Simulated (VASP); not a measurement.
# Si (a cell with a defect) in VASP: notebook

Runs on Si (a cell with a defect). Level: PBE. Tasks: single point, relaxation of the atoms.

All numbers are computed with VASP 6.6.1; they aren't measurements. Logs are shortened: lines on timing, memory, paths and dates and some standing lists are left out, and cuts for length are marked.

### Step 1. The cell of the first run

The cell holds a defect, 11 atoms: a = 7.085 Å, b = 4.723 Å, c = 4.723 Å, α = 60.00°, β = 60.00°, γ = 60.00°.

### Step 2. Single point, PBE

The input, INCAR:

```
SYSTEM = Si
  ALGO = Normal
  EDIFF = 1E-6
  ENCUT = 400
  GGA = PE
  GGA_COMPAT = .False.
  ISIF = 2
  ISMEAR = 0
  LASPH = .True.
  LCHARG = .True.
  LELF = .True.
  LREAL = .False.
  LVHAR = .True.
  LWAVE = .False.
  NBANDS = 33
  NELM = 120
  PREC = Accurate
  SIGMA = 0.1
```

The input, KPOINTS:

```
k-points
0
Gamma
  3 4 4
  0 0 0
```

The input, POSCAR:

```
Si
1.0
    0.0000000000      5.0100000000      5.0100000000
    3.3400000000      0.0000000000      3.3400000000
    3.3400000000      3.3400000000      0.0000000000
Si
11
Direct
    0.0000000000      0.0000000000      0.5000000000
    0.0000000000      0.5000000000      0.0000000000
    0.0000000000      0.5000000000      0.5000000000
    0.3262565630      0.0037338317      0.0037338317
    0.3199326237      0.0043774071      0.5193439502
    0.3199326237      0.5193439502      0.0043774071
    0.3353568394      0.5001784974      0.5001784974
    0.6737434370     -0.0037338317     -0.0037338317
    0.6800673763     -0.0043774071      0.4806560498
    0.6800673763      0.4806560498     -0.0043774071
    0.6646431606      0.4998215026      0.4998215026
```

Potentials or basis: VASP PAW PBE potentials, release 64 (Si).

Run with:

```bash
> cat potpaw_PBE.64/Si/POTCAR > POTCAR
> mpirun -np 1 vasp_std > vasp.out
```

OUTCAR:

```text
SYSTEM = Si
   EDIFF = 1E-6
   ENCUT = 400
   GGA = PE
   ISIF = 2
   ISMEAR = 0
   LASPH = .True.
   LREAL = .False.
   NELM = 120
   PREC = Accurate

 ion  position               nearest neighbor table
   1  0.000  0.000  0.500-   5 2.32   9 2.32   8 2.33   4 2.33   3 2.36   2 2.36   2 2.36   3 2.36
                            11 2.37   7 2.37
   2  0.000  0.500  0.000-   6 2.32  10 2.32   8 2.33   4 2.33   3 2.36   1 2.36   3 2.36   1 2.36
                            11 2.37   7 2.37
   3  0.000  0.500  0.500-   5 2.31   6 2.31   9 2.31  10 2.31   1 2.36   2 2.36   2 2.36   1 2.36
                             7 2.38  11 2.38
   4  0.326  0.004  0.004-   5 2.31   6 2.31   1 2.33   2 2.33   7 2.36   7 2.36   6 2.41   5 2.41
                             8 2.43   9 2.49  10 2.49
   5  0.320  0.004  0.519-   6 2.29   3 2.31   4 2.31   1 2.32   7 2.35   7 2.37  11 2.41   4 2.41
                             6 2.43   9 2.45   8 2.49
   6  0.320  0.519  0.004-   5 2.29   3 2.31   4 2.31   2 2.32   7 2.35   7 2.37  11 2.41   4 2.41
                             5 2.43  10 2.45   8 2.49
   7  0.335  0.500  0.500-  11 2.33   6 2.35   5 2.35   4 2.36   4 2.36   2 2.37   1 2.37   6 2.37
                             5 2.37   3 2.38  10 2.41   9 2.41
   8  0.674  0.996  0.996-   9 2.31  10 2.31   1 2.33   2 2.33  11 2.36  11 2.36   9 2.41  10 2.41
                             4 2.43   6 2.49   5 2.49
   9  0.680  0.996  0.481-  10 2.29   3 2.31   8 2.31   1 2.32  11 2.35  11 2.37   7 2.41   8 2.41
                            10 2.43   5 2.45   4 2.49
  10  0.680  0.481  0.996-   9 2.29   3 2.31   8 2.31   2 2.32  11 2.35  11 2.37   7 2.41   8 2.41
                             9 2.43   6 2.45   4 2.49
  11  0.665  0.500  0.500-   7 2.33   9 2.35  10 2.35   8 2.36   8 2.36   2 2.37   1 2.37  10 2.37
                             9 2.37   3 2.38   5 2.41   6 2.41

  LATTYP: Found a face centered orthorhombic cell.
 ALAT       =     4.7234732983
 B/A-ratio  =     1.7320508076
 C/A-ratio  =     2.4494897428

  Lattice vectors:

 A1 = (   0.0000000000,   5.0100000000,   5.0100000000)
 A2 = (  -3.3400000000,   1.6700000000,   5.0100000000)
 A3 = (   3.3400000000,   0.0000000000,   3.3400000000)

Analysis of symmetry for initial positions (statically):
=====================================================================
 Subroutine PRICEL returns:
 Original cell was already a primitive cell.

 Routine SETGRP: Setting up the symmetry group for a
 face centered orthorhombic supercell.

 Subroutine GETGRP returns: Found  4 space group operations
 (whereof  4 operations were pure point group operations)
 out of a pool of  8 trial point group operations.

The static configuration has the point symmetry C_2h.

Analysis of symmetry for dynamics (positions and initial velocities):
=====================================================================
 Subroutine PRICEL returns:
 Original cell was already a primitive cell.

 Routine SETGRP: Setting up the symmetry group for a
 face centered orthorhombic supercell.

 Subroutine GETGRP returns: Found  4 space group operations
 (whereof  4 operations were pure point group operations)
 out of a pool of  8 trial point group operations.

The dynamic configuration has the point symmetry C_2h.

 Subroutine INISYM returns: Found  4 space group operations
 (whereof  4 operations are pure point group operations),
 and found     1 'primitive' translations

----------------------------------------------------------------------------------------

                                     Primitive cell

  volume of cell :     111.7791

  direct lattice vectors                    reciprocal lattice vectors
     0.000000000  5.010000000  5.010000000    -0.099800399  0.099800399  0.099800399
     3.340000000  0.000000000  3.340000000     0.149700599 -0.149700599  0.149700599
     3.340000000  3.340000000  0.000000000     0.149700599  0.149700599 -0.149700599

  length of vectors
     7.085209947  4.723473298  4.723473298     0.172859362  0.259289043  0.259289043

  position of ions in fractional coordinates (direct lattice)
     0.000000000  0.000000000  0.500000000
     0.000000000  0.500000000  0.000000000
     0.000000000  0.500000000  0.500000000
     0.326256563  0.003733832  0.003733832
     0.319932624  0.004377407  0.519343950
     0.319932624  0.519343950  0.004377407
     0.335356839  0.500178497  0.500178497
     0.673743437  0.996266168  0.996266168
     0.680067376  0.995622593  0.480656050
     0.680067376  0.480656050  0.995622593
[... 53 lines left out ...]
|                                                                             |
 -----------------------------------------------------------------------------

 WARNING: IBZKPT: internal override: KBLOWUP is changed to .FALSE.
      ... skipping the blow-up phase ...

 Subroutine IBZKPT returns following result:
 ===========================================

 Found     17 irreducible k-points:

 Following reciprocal coordinates:
            Coordinates               Weight
  0.000000  0.000000  0.000000      1.000000
  0.333333  0.000000  0.000000      2.000000
  0.000000  0.250000  0.000000      4.000000
  0.333333  0.250000  0.000000      4.000000
 -0.333333  0.250000  0.000000      4.000000
  0.000000  0.500000  0.000000      2.000000
[... 9 lines left out ...]
  0.000000  0.500000  0.500000      1.000000
  0.333333  0.500000  0.500000      2.000000
   k-points           NKPTS =     17   k-points in BZ     NKDIM =     17   number of bands    NBANDS=     33
   number of dos      NEDOS =    301   number of ions     NIONS =     11
   total plane-waves  NPLWV =  49152
   dimension x,y,z NGX =    48 NGY =   32 NGZ =   32
   dimension x,y,z NGXF=    96 NGYF=   64 NGZF=   64
   ions per type =              11
   NGX,Y,Z   is equivalent  to a cutoff of  11.26, 11.26, 11.26 a.u.
   NGXF,Y,Z  is equivalent  to a cutoff of  22.53, 22.53, 22.53 a.u.
 SYSTEM =  Si
   PREC   = accura    normal or accurate (medium, high low for compatibility)
   ISTART =      0    job   : 0-new  1-cont  2-samecut
   ICHARG =      2    charge: 1-file 2-atom 10-const
   ISPIN  =      1    spin polarized calculation?
   LNONCOLLINEAR =      F non collinear calculations
   LSORBIT =      F    spin-orbit coupling
   LASPH  =      T    aspherical Exc in radial PAW
   ENCUT  =  400.0 eV  29.40 Ry    5.42 a.u.  11.55  7.70  7.70*2*pi/ulx,y,z
   NELM   =    120;   NELMIN=  2; NELMDL= -5     # of ELM steps
   EDIFF  = 0.1E-05   stopping-criterion for ELM
   LREAL  =      F    real-space projection
   EDIFFG = 0.1E-04   stopping-criterion for IOM
   NSW    =      0    number of steps for IOM
   IBRION =     -1    ionic relax: 0-MD 1-quasi-New 2-CG
   NFREE  =      0    steps in history (QN), initial steepest desc. (CG)
   ISIF   =      2    stress and relaxation
   ISYM   =      2    0-nonsym 1-usesym 2-fastsym
   POTIM  = 0.5000    time-step for ionic-motion
   TEBEG  =    0.0;   TEEND  =   0.0 temperature during run
   PSTRESS=    0.0 pullay stress
   NELECT =      44.0000    total number of electrons
   NUPDOWN=      -1.0000    fix difference up-down
   EMIN   =  10.00;   EMAX   =-10.00  energy-range for DOS
   EFERMI =   0.00;   METHOD = LEGACY
   ISMEAR =     0;   SIGMA  =   0.10  broadening in eV -4-tet -1-fermi 0-gaus
   EFERMI_NEDOS =   21; number of points for ismear=-14 and -15
   IALGO  =     38    algorithm
   IMIX   =      4    mixing-type and parameters
     AMIX     =   0.40;   BMIX     =  1.00
     AMIX_MAG =   1.60;   BMIX_MAG =  1.00
  volume/ion in A,a.u.               =      10.16        68.57
  Fermi-wavevector in a.u.,A,eV,Ry     =   1.199791  2.267276 19.585557  1.439498
  Thomas-Fermi vector in A             =   2.335644
   LORBIT       =      0    0 simple, 1 ext, 2 COOP (PROOUT), +10 PAW based schemes
   GGA     = PE    functional components
   LHFCALC =     F    Hartree Fock is set to
   AEXX    =    0.0000 exact exchange contribution
   IVDW    =     0    specifies the selected vdW correction
   LEPSILON=     F    determine dielectric tensor
   LRPA    =     F    only Hartree local field effects (RPA)
 non-spin polarized calculation
 Gauss-broadening in eV      SIGMA  =   0.10
  energy-cutoff  :      400.00
  volume of cell :      111.78
 maximum number of plane-waves:      2051
 NGX is ok and might be reduce to    48

 number of electron      43.9999999 magnetization

 Free energy of the ion-electron system (eV)
  ---------------------------------------------------
  ext. energy  EPLUGINS =         0.00000000
  ---------------------------------------------------
  free energy    TOTEN  =       -44.93884721 eV

  energy without entropy =      -44.90604713  energy(sigma->0) =      -44.92244717

 E-fermi :  15.5081     XC(G=0): -12.6025

 val. band max:       15.4624404842   @ k =  -0.3333   0.2500   0.0000
 cond. band min:      15.5172518706   @ k =   0.3333   0.2500   0.2500
 fundamental gap:      0.0548113865
 Fermi energy:        15.5081490067

 k-point     1 :       0.0000    0.0000    0.0000
  band No.  band energies     occupation
      1      -2.9403      2.00000
      2       1.0393      2.00000
      3       1.6558      2.00000
      4       5.2021      2.00000
      5       5.2425      2.00000
      6       5.7676      2.00000
[... 601 lines left out ...]
     32      19.5430      0.00000
     33      20.1747      0.00000

------------------------ aborting loop because EDIFF is reached ----------------------------------------

  FORCE on cell =-STRESS in cart. coord.  units (eV):
  Direction    XX          YY          ZZ          XY          YZ          ZX
  --------------------------------------------------------------------------------------
  -------------------------------------------------------------------------------------
  Total       56.3334120     52.2472661     52.2472661     -1.3518913      0.5408135     -1.3518913
  in kB      807.4506416    748.8821827    748.8821827    -19.3772304      7.7517085    -19.3772306
  external PRESSURE =     768.4050023 kB  Pullay stress =       0.0000000 kB

 VOLUME and BASIS-vectors are now :
 -----------------------------------------------------------------------------
  energy-cutoff  :      400.00
  volume of cell :      111.78
      direct lattice vectors                 reciprocal lattice vectors
     0.000000000  5.010000000  5.010000000    -0.099800399  0.099800399  0.099800399
     3.340000000  0.000000000  3.340000000     0.149700599 -0.149700599  0.149700599
     3.340000000  3.340000000  0.000000000     0.149700599  0.149700599 -0.149700599

 POSITION                                       TOTAL-FORCE (eV/Angst)
 -----------------------------------------------------------------------------------
      1.67000      1.67000      0.00000        -0.000000      0.000000      0.000000
      1.67000      0.00000      1.67000        -0.000000      0.000000      0.000000
      3.34000      1.67000      1.67000        -0.000000      0.000000      0.000000
      0.02494      1.64702      1.64702        -0.009280     -0.035336     -0.035336
      1.74923      3.33747      1.61748        -0.051906     -0.081929      0.037638
      1.74923      1.61748      3.33747        -0.051906      0.037638     -0.081929
      3.34119      3.35073      3.35073        -0.084536      0.005844      0.005844
      6.65506      6.70298      6.70298         0.009280      0.035336      0.035336
      4.93077      5.01253      6.73252         0.051906      0.081929     -0.037638
      4.93077      6.73252      5.01253         0.051906     -0.037638      0.081929
      3.33881      4.99927      4.99927         0.084536     -0.005844     -0.005844
 -----------------------------------------------------------------------------------
    total drift:                                0.000000      0.000000      0.000000

  FREE ENERGIE OF THE ION-ELECTRON SYSTEM (eV)
  ---------------------------------------------------
  free  energy   TOTEN  =       -44.9388472132 eV

  energy  without entropy=      -44.9060471305  energy(sigma->0) =      -44.92244717
```

Run time: 51 s. Hardware: 1 thread of Intel Xeon 8259CL, shared host; peak memory 0.2 GiB.

What came out:

| Property | Result |
| --- | --- |
| Free energy | -44.9388 eV |
| Pressure | 76.8 GPa |
| Largest force | 0.104 eV/Å |
| Band gap on the k mesh | zero (bands 22 and 23 overlap by 0.63 eV) |

Forces on the atoms (eV/Å):
```
Si   0.000  0.000  0.000
Si   0.000  0.000  0.000
Si   0.000  0.000  0.000
Si  -0.009 -0.035 -0.035
Si  -0.052 -0.082  0.038
Si  -0.052  0.038 -0.082
Si  -0.085  0.006  0.006
Si   0.009  0.035  0.035
Si   0.052  0.082 -0.038
Si   0.052 -0.038  0.082
Si   0.085 -0.006 -0.006
```

Stress tensor (GPa, compression positive):
```
80.75 -1.94 -1.94
-1.94 74.89  0.78
-1.94  0.78 74.89
```

Caveat: the k points lie up to 0.41 Å⁻¹ apart, too coarse for converged energies and pressures of a metal.

### Step 3. Relaxation of the atoms, PBE

The input, INCAR:

```
SYSTEM = Si
ALGO = Normal
EDIFF = 1E-7
EDIFFG = -0.05
ENCUT = 450
GGA = PE
GGA_COMPAT = .False.
IBRION = 2
ISIF = 2
ISMEAR = 0
LASPH = .True.
LCHARG = .False.
LREAL = .False.
LWAVE = .False.
NELM = 120
NELMIN = 4
NSW = 45
PREC = Accurate
SIGMA = 0.1
```

KPOINTS is that of step 2.

The input, POSCAR:

```
Si
1.0
    0.0000000000      5.0100000000      5.0100000000
    3.3400000000      0.0000000000      3.3400000000
    3.3400000000      3.3400000000      0.0000000000
Si
11
Direct
    0.0000000000      0.0000000000      0.5000000000
    0.0000000000      0.5000000000      0.0000000000
    0.0000000000      0.5000000000      0.5000000000
    0.3333333333      0.0000000000      0.0000000000
    0.3333333333      0.0000000000      0.5000000000
    0.3333333333      0.5000000000      0.0000000000
    0.3333333333      0.5000000000      0.5000000000
    0.6666666667      0.0000000000      0.0000000000
    0.6666666667      0.0000000000      0.5000000000
    0.6666666667      0.5000000000      0.0000000000
    0.6666666667      0.5000000000      0.5000000000
```

Potentials or basis: VASP PAW PBE potentials, release 64 (Si).

Run with:

```bash
> cat potpaw_PBE.64/Si/POTCAR > POTCAR
> mpirun -np 1 vasp_std > vasp.out
```

Run time: 4.2 min. Hardware: 1 thread of Intel Xeon 8259CL, shared host; peak memory 0.25 GiB.

The run converged. Its results:

```
Free energy                  : -44.9553 eV
Energy gained by relaxing    : 34.9 meV/atom
Ionic steps                  : 8
Pressure after relaxing      : 76.9 GPa
Largest force after relaxing : 0.038 eV/Å
Band gap on the k mesh       : zero (bands 22 and 23 overlap by 0.64 eV)
```

Forces on the atoms (eV/Å):
```
Si   0.000  0.000  0.000
Si   0.000  0.000  0.000
Si   0.000  0.000  0.000
Si   0.010  0.026  0.026
Si   0.005  0.001 -0.016
Si   0.005 -0.016  0.001
Si   0.007 -0.003 -0.003
Si  -0.010 -0.026 -0.026
Si  -0.005 -0.001  0.016
Si  -0.005  0.016 -0.001
Si  -0.007  0.003  0.003
```

Stress tensor (GPa, compression positive):
```
80.73 -2.25 -2.25
-2.25 75.03  1.01
-2.25  1.01 75.03
```

Step by step:
```
step  energy change (eV)  largest force (eV/Å)  pressure (GPa)
   1              0.0000                1.9690           77.62
   2             -0.3114                0.8317           77.49
   3             -0.3609                0.4881           77.03
   4             -0.3804                0.1678           76.96
   5             -0.3822                0.1038           76.96
   6             -0.3832                0.0880           76.94
   7             -0.3834                0.0594           76.94
   8             -0.3838                0.0385           76.93
```

Final structure:
```
Si
1.0
     0.00000    5.01000    5.01000
     3.34000    0.00000    3.34000
     3.34000    3.34000    0.00000
Si
11
Direct
  0.00000 0.00000 0.50000
  0.00000 0.50000 0.00000
  0.00000 0.50000 0.50000
  0.32349 0.00115 0.00115
  0.32111 0.00309 0.51348
  0.32111 0.51348 0.00309
  0.33602 0.49789 0.49789
  0.67651 0.99885 0.99885
  0.67889 0.99691 0.48652
  0.67889 0.48652 0.99691
  0.66398 0.50211 0.50211
```

Levels at points of the mesh, in eV from the Fermi level:
```
           k point  band 18  band 19  band 20  band 21  band 22  band 23  band 24  band 25  band 26  band 27
(0.00, 0.00, 0.00)    -2.27    -1.82    -1.80    -1.57    -1.11    -0.37     0.10     0.10     0.23     1.55
(0.00, 0.50, 0.00)    -3.30    -1.65    -1.62    -1.11    -0.99     1.04     1.04     1.60     1.74     2.08
(0.00, 0.50, 0.50)    -3.40    -1.08    -0.95     0.15     0.24     0.36     0.71     1.01     1.27     1.55
```

Caveat: the k points lie up to 0.41 Å⁻¹ apart, too coarse for converged energies and pressures of a metal; the relaxation stopped at a loose force limit of 0.05 eV/Å, so its end isn't a converged minimum.

The gap in the log of VASP goes by the Fermi energy; the results here count the filled bands.